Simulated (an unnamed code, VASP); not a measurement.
# Two plane-wave programs on Sn4Se5

```
Se Sn
1.0
     4.28621    0.00000    0.00000
    -2.14311    3.71197    0.00000
     0.00000    0.00000   28.99872
Se Sn
5 4
Direct
  0.33333 0.66667 0.27146
  0.00000 0.00000 0.38857
  0.66667 0.33333 0.50000
  0.33333 0.66667 0.61143
  0.00000 0.00000 0.72854
  0.66667 0.33333 0.31832
  0.33333 0.66667 0.44054
  0.00000 0.00000 0.55946
  0.66667 0.33333 0.68168
```

Alike in both runs: functional PBE; k mesh 9 × 9 × 1; occupations gaussian, width 0.05 eV; no spin polarisation.

The unnamed code relaxed the structure, and its values are those at the end. VASP's run is a single point on that final structure, the one shown.

|  | VASP | unnamed code |
| --- | --- | --- |
| version | VASP 6.6.1 | unnamed code |
| potentials or method | VASP PAW PBE potentials, release 64 (Se, Sn_d) | scalar-relativistic, plane waves, PAW |
| plane-wave cutoff (eV) | 520 | 420 |
| valence electrons in the cell | 86 | 136 |

The unnamed code gave:

* gap on the k mesh at the Fermi level (eV): none
* rms of the force components (eV/Å): 0.005

Question: Which values does VASP return?

Answer: gap on the k mesh at the Fermi level (eV): none; rms of the force components (eV/Å): 0.004.

A gap of «none» marks a metal or a gap that the smearing closes. The functional is the same, so the differences come from potentials, cutoffs and numerics. VASP's potentials hold 86 valence electrons a cell and the unnamed code's 136, so a difference there can come from the potentials and not from the codes.

Time and hardware:

- unnamed code: 5.7 min of wall time on 1 thread of an Intel Xeon at 2.7 GHz, started by `dft run input.yaml --threads 1 --pin off --max-ram 2560MiB --backend cpu --events-out ev --progress --plain --runs-dir out`.

Each time is that of a single run on a host shared with other jobs, which can slow it. The unnamed code's time covers its whole relaxation, of 5 steps. The unnamed code was a development build. These times show the scale of the cost.
